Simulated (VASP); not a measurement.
# Al3H in VASP: single point with PBE

Aim: the single point of Al3H with PBE.

All numbers are computed with VASP 6.6.1; they aren't measurements. Logs are shortened: lines on timing, memory, paths and dates and some standing lists are left out, and cuts for length are marked.

### Step 1. The cell of the first run

The cell holds a slab with vacuum, 4 atoms: a = 2.857 Å, b = 2.857 Å, c = 20.101 Å, α = 90.00°, β = 90.00°, γ = 120.00°.

### Step 2. Single point, PBE, collinear spin, zero start

Input file INCAR:

```
  PREC = Accurate
  ENCUT = 400
  EDIFF = 1E-6
  ISMEAR = 0
  SIGMA = 0.1
  LREAL = False
  LASPH = True
  NELM = 200
  ALGO = Normal
  ISIF = 2
  LWAVE = False
  LCHARG = True
  ISPIN = 2
  MAGMOM = 0 0 0 0
  LORBIT = 11
  LDIPOL = True
  IDIPOL = 3
  DIPOL = 0.5 0.5 0.335
  GGA = PE
  LELF = True
  LVHAR = True
  LVACPOTAV = True
  ISYM = 0
  NBANDS = 17
  GGA_COMPAT = False
  NELMDL = -8
```

Input file KPOINTS:

```
Automatic mesh
0
Gamma
  9 9 1
```

Input file POSCAR:

```
Al3H
1.0
    2.8567582918      0.0000000000      0.0000000000
   -1.4283791459      2.4740252532      0.0000000000
    0.0000000000      0.0000000000     20.1013782055
Al H
3 1
Direct
    0.6666666667      0.3333333333      0.1989913308
    0.3333333333      0.6666666667      0.3134471548
    0.0000000000      0.0000000000      0.4278999240
    0.3333333333      0.6666666667      0.3980355435
```

Potentials or basis: VASP PAW PBE potentials, release 64 (Al, H).

The run is started by

```bash
cat potpaw_PBE.64/Al/POTCAR potpaw_PBE.64/H/POTCAR > POTCAR
mpirun -np 1 vasp_std > vasp.out
```

OUTCAR:

```text
PREC = Accurate
   ENCUT = 400
   EDIFF = 1E-6
   ISMEAR = 0
   LREAL = False
   LASPH = True
   NELM = 200
   ISIF = 2
   ISPIN = 2
   LORBIT = 11
   GGA = PE
   ISYM = 0
   NELMDL = -8

 ion  position               nearest neighbor table
   1  0.667  0.333  0.199-   2 2.83   2 2.83   2 2.83
   2  0.333  0.667  0.313-   4 1.70   3 2.83   3 2.83   3 2.83   1 2.83   1 2.83   1 2.83
   3  0.000  0.000  0.428-   4 1.76   4 1.76   4 1.76   2 2.83   2 2.83   2 2.83
   4  0.333  0.667  0.398-   2 1.70   3 1.76   3 1.76   3 1.76

IMPORTANT INFORMATION: All symmetrisations will be switched off!
NOSYMM: (Re-)initialisation of all symmetry stuff for point group C_1.

----------------------------------------------------------------------------------------

                                     Primitive cell

  volume of cell :     142.0704

  direct lattice vectors                    reciprocal lattice vectors
     2.856758292  0.000000000  0.000000000     0.350047116  0.202099796  0.000000000
    -1.428379146  2.474025253  0.000000000     0.000000000  0.404199593  0.000000000
     0.000000000  0.000000000 20.101378206     0.000000000  0.000000000  0.049747833

  length of vectors
     2.856758292  2.856758292 20.101378206     0.404199593  0.404199593  0.049747833

  position of ions in fractional coordinates (direct lattice)
     0.666666667  0.333333333  0.198991331
     0.333333333  0.666666667  0.313447155
     0.000000000  0.000000000  0.427899924
     0.333333333  0.666666667  0.398035544

  ion indices of the primitive-cell ions
   primitive index   ion index
                 1           1
                 2           2
                 3           3
                 4           4

----------------------------------------------------------------------------------------

 KPOINTS: Automatic mesh

Automatic generation of k-mesh.
 Grid dimensions read from file:
 generate k-points for:    9    9    1

 Generating k-lattice:

  Cartesian coordinates                     Fractional coordinates (reciprocal lattice)
     0.038894124  0.022455533  0.000000000     0.111111111  0.000000000  0.000000000
     0.000000000  0.044911066  0.000000000     0.000000000  0.111111111  0.000000000
     0.000000000  0.000000000  0.049747833     0.000000000  0.000000000  1.000000000

  Length of vectors
     0.044911066  0.044911066  0.049747833

  Shift w.r.t. Gamma in fractional coordinates (k-lattice)
     0.000000000  0.000000000  0.000000000

 Subroutine IBZKPT returns following result:
 ===========================================

 Found     41 irreducible k-points:

 Following reciprocal coordinates:
            Coordinates               Weight
  0.000000  0.000000  0.000000      1.000000
  0.111111  0.000000  0.000000      2.000000
  0.000000  0.111111  0.000000      2.000000
 -0.111111  0.111111  0.000000      2.000000
  0.222222  0.000000  0.000000      2.000000
  0.000000  0.222222  0.000000      2.000000
[... 16 lines left out ...]
  0.333333  0.111111  0.000000      2.000000
 -0.111111  0.444444  0.000000      2.000000
 [... further k-points ...]
   k-points           NKPTS =     41   k-points in BZ     NKDIM =     41   number of bands    NBANDS=     17
   number of dos      NEDOS =    301   number of ions     NIONS =      4
   total plane-waves  NPLWV =  56000
   dimension x,y,z NGX =    20 NGY =   20 NGZ =  140
   dimension x,y,z NGXF=    40 NGYF=   40 NGZF=  280
   ions per type =               3   1
   NGX,Y,Z   is equivalent  to a cutoff of  11.64, 11.64, 11.58 a.u.
   NGXF,Y,Z  is equivalent  to a cutoff of  23.28, 23.28, 23.16 a.u.
 SYSTEM =  unknown system
   PREC   = accura    normal or accurate (medium, high low for compatibility)
   ISTART =      0    job   : 0-new  1-cont  2-samecut
   ICHARG =      2    charge: 1-file 2-atom 10-const
   ISPIN  =      2    spin polarized calculation?
   LNONCOLLINEAR =      F non collinear calculations
   LSORBIT =      F    spin-orbit coupling
   LASPH  =      T    aspherical Exc in radial PAW
   ENCUT  =  400.0 eV  29.40 Ry    5.42 a.u.   4.66  4.66 32.78*2*pi/ulx,y,z
   NELM   =    200;   NELMIN=  2; NELMDL= -8     # of ELM steps
   EDIFF  = 0.1E-05   stopping-criterion for ELM
   LREAL  =      F    real-space projection
   EDIFFG = 0.1E-04   stopping-criterion for IOM
   NSW    =      0    number of steps for IOM
   IBRION =     -1    ionic relax: 0-MD 1-quasi-New 2-CG
   NFREE  =      0    steps in history (QN), initial steepest desc. (CG)
   ISIF   =      2    stress and relaxation
   ISYM   =      0    0-nonsym 1-usesym 2-fastsym
   POTIM  = 0.5000    time-step for ionic-motion
   TEBEG  =    0.0;   TEEND  =   0.0 temperature during run
   PSTRESS=    0.0 pullay stress
   NELECT =      10.0000    total number of electrons
   NUPDOWN=      -1.0000    fix difference up-down
   EMIN   =  10.00;   EMAX   =-10.00  energy-range for DOS
   EFERMI =   0.00;   METHOD = LEGACY
   ISMEAR =     0;   SIGMA  =   0.10  broadening in eV -4-tet -1-fermi 0-gaus
   EFERMI_NEDOS =   21; number of points for ismear=-14 and -15
   IALGO  =     38    algorithm
   IMIX   =      4    mixing-type and parameters
     AMIX     =   0.40;   BMIX     =  1.00
     AMIX_MAG =   1.60;   BMIX_MAG =  1.00
  volume/ion in A,a.u.               =      35.52       239.68
  Fermi-wavevector in a.u.,A,eV,Ry     =   0.675938  1.277338  6.216400  0.456892
  Thomas-Fermi vector in A             =   1.753103
   LORBIT       =     11    0 simple, 1 ext, 2 COOP (PROOUT), +10 PAW based schemes
   GGA     = PE    functional components
   LHFCALC =     F    Hartree Fock is set to
   AEXX    =    0.0000 exact exchange contribution
   IVDW    =     0    specifies the selected vdW correction
   LEPSILON=     F    determine dielectric tensor
   LRPA    =     F    only Hartree local field effects (RPA)
 spin polarized calculation
 Gauss-broadening in eV      SIGMA  =   0.10
  energy-cutoff  :      400.00
  volume of cell :      142.07
 maximum number of plane-waves:      2603
   NGX =  9   NGY =  9   NGZ = 65

 number of electron      10.0000000 magnetization       0.0000000

 dipolmoment           0.000000      0.000000     -0.063476 electrons x Angstroem

 number of electron       9.9999999 magnetization      -0.0000000

 number of electron       9.9999999 magnetization       0.0000002

 dipolmoment           0.000000      0.000000      0.010491 electrons x Angstroem

 Free energy of the ion-electron system (eV)
  ---------------------------------------------------
  ext. energy  EPLUGINS =         0.00000000
  ---------------------------------------------------
  free energy    TOTEN  =       -12.67249285 eV

  energy without entropy =      -12.66176128  energy(sigma->0) =      -12.66712706

 E-fermi :   0.0784     XC(G=0):  -4.5307

 val. band max:       -0.0148178457   @ k =  -0.1111  -0.4444   0.0000
 cond. band min:       0.0810871258   @ k =   0.0000   0.1111   0.0000
 fundamental gap:      0.0959049715
 Fermi energy:         0.0783932693

 spin component 1

 k-point     1 :       0.0000    0.0000    0.0000
  band No.  band energies     occupation
      1     -12.4228      1.00000
      2      -9.4412      1.00000
      3      -6.2003      1.00000
      4      -3.2722      1.00000
      5      -0.1232      0.99782
      6       3.1418      0.00000
[... 9 lines left out ...]
     16      11.2674      0.00000
     17      11.3092      0.00000

 k-point     2 :       0.1111    0.0000    0.0000
  band No.  band energies     occupation
      1     -12.1545      1.00000
      2      -9.1501      1.00000
      3      -5.9090      1.00000
      4      -3.0020      1.00000
      5       0.0811      0.48481
      6       3.4065      0.00000
[... 9 lines left out ...]
     16      10.3890      0.00000
     17      11.2583      0.00000
[... 421 lines left out ...]
 k-point    24 :      -0.1111    0.4444    0.0000
  band No.  band energies     occupation
      1      -9.2977      1.00000
      2      -5.7928      1.00000
      3      -3.1345      1.00000
      4      -2.0549      1.00000
      5      -0.5101      1.00000
      6       0.5740      0.00000
[... 9 lines left out ...]
     16       9.2363      0.00000
     17       9.4051      0.00000

 [... further k-points ...]

 spin component 2

 k-point     1 :       0.0000    0.0000    0.0000
  band No.  band energies     occupation
      1     -12.4228      1.00000
      2      -9.4412      1.00000
      3      -6.2003      1.00000
      4      -3.2722      1.00000
      5      -0.1232      0.99782
      6       3.1418      0.00000
[... 9 lines left out ...]
     16      11.2674      0.00000
     17      11.3090      0.00000

 k-point     2 :       0.1111    0.0000    0.0000
  band No.  band energies     occupation
      1     -12.1545      1.00000
      2      -9.1501      1.00000
      3      -5.9090      1.00000
      4      -3.0020      1.00000
      5       0.0811      0.48480
      6       3.4065      0.00000
[... 9 lines left out ...]
     16      10.3890      0.00000
     17      11.2582      0.00000
[... 421 lines left out ...]
 k-point    24 :      -0.1111    0.4444    0.0000
  band No.  band energies     occupation
      1      -9.2977      1.00000
      2      -5.7928      1.00000
      3      -3.1345      1.00000
      4      -2.0549      1.00000
      5      -0.5101      1.00000
      6       0.5740      0.00000
[... 9 lines left out ...]
     16       9.2362      0.00000
     17       9.4051      0.00000

 [... further k-points ...]

------------------------ aborting loop because EDIFF is reached ----------------------------------------

  FORCE on cell =-STRESS in cart. coord.  units (eV):
  Direction    XX          YY          ZZ          XY          YZ          ZX
  --------------------------------------------------------------------------------------
  -------------------------------------------------------------------------------------
  Total        2.1170961      2.1170964      3.0982189      0.0000002     -0.0000000      0.0000001
  in kB       23.8752375     23.8752404     34.9397041      0.0000022     -0.0000005      0.0000006
  external PRESSURE =      27.5633940 kB  Pullay stress =       0.0000000 kB

 VOLUME and BASIS-vectors are now :
 -----------------------------------------------------------------------------
  energy-cutoff  :      400.00
  volume of cell :      142.07
      direct lattice vectors                 reciprocal lattice vectors
     2.856758292  0.000000000  0.000000000     0.350047116  0.202099796  0.000000000
    -1.428379146  2.474025253  0.000000000     0.000000000  0.404199593  0.000000000
     0.000000000  0.000000000 20.101378206     0.000000000  0.000000000  0.049747833

 POSITION                                       TOTAL-FORCE (eV/Angst)
 -----------------------------------------------------------------------------------
      1.42838      0.82468      4.00000         0.000000     -0.000000     -0.177295
     -0.00000      1.64935      6.30072         0.000000     -0.000000     -1.026461
      0.00000      0.00000      8.60138         0.000000     -0.000000      1.194483
     -0.00000      1.64935      8.00106        -0.000000      0.000000      0.009272
 -----------------------------------------------------------------------------------
    total drift:                               -0.000000      0.000000     -0.000016

  FREE ENERGIE OF THE ION-ELECTRON SYSTEM (eV)
  ---------------------------------------------------
  free  energy   TOTEN  =       -12.6724928481 eV

  energy  without entropy=      -12.6617612790  energy(sigma->0) =      -12.66712706

 vacuum level on the upper side and lower side of the slab         4.534         4.265

 total charge

# of ion       s       p       d       tot
------------------------------------------
    1        0.458   0.307   0.000   0.765
    2        0.433   0.360   0.000   0.793
    3        0.463   0.330   0.000   0.793
    4        0.607   0.035   0.000   0.642
--------------------------------------------------
tot          1.960   1.032   0.000   2.992

 magnetization (x)

# of ion       s       p       d       tot
------------------------------------------
    1       -0.000   0.000   0.000  -0.000
    2        0.000   0.000   0.000   0.000
    3       -0.000   0.000   0.000   0.000
    4       -0.000   0.000   0.000  -0.000
--------------------------------------------------
tot         -0.000   0.000   0.000   0.000
```

Run time: 5.9 min. Hardware: 1 thread of Intel Xeon (Emerald Rapids), shared host; peak memory 0.31 GiB.

What came out:

```yaml
Free_energy: -12.6725 eV
Largest_force: 1.194 eV/Å
Band_gap_on_the_k_mesh: zero (filled and empty bands overlap)
Net_moment: 0.00 μB per cell
Valence_electrons_inside_the_program's_atomic_spheres: Al 0.77, 0.79 (each value once); H 0.64
```

Forces in eV/Å, atoms in the order of the input:
```
Al   0.000  0.000 -0.177
Al   0.000  0.000 -1.026
Al   0.000  0.000  1.194
H    0.000  0.000  0.009
```

The gap in the log of VASP goes by the Fermi energy; the results here count the filled bands.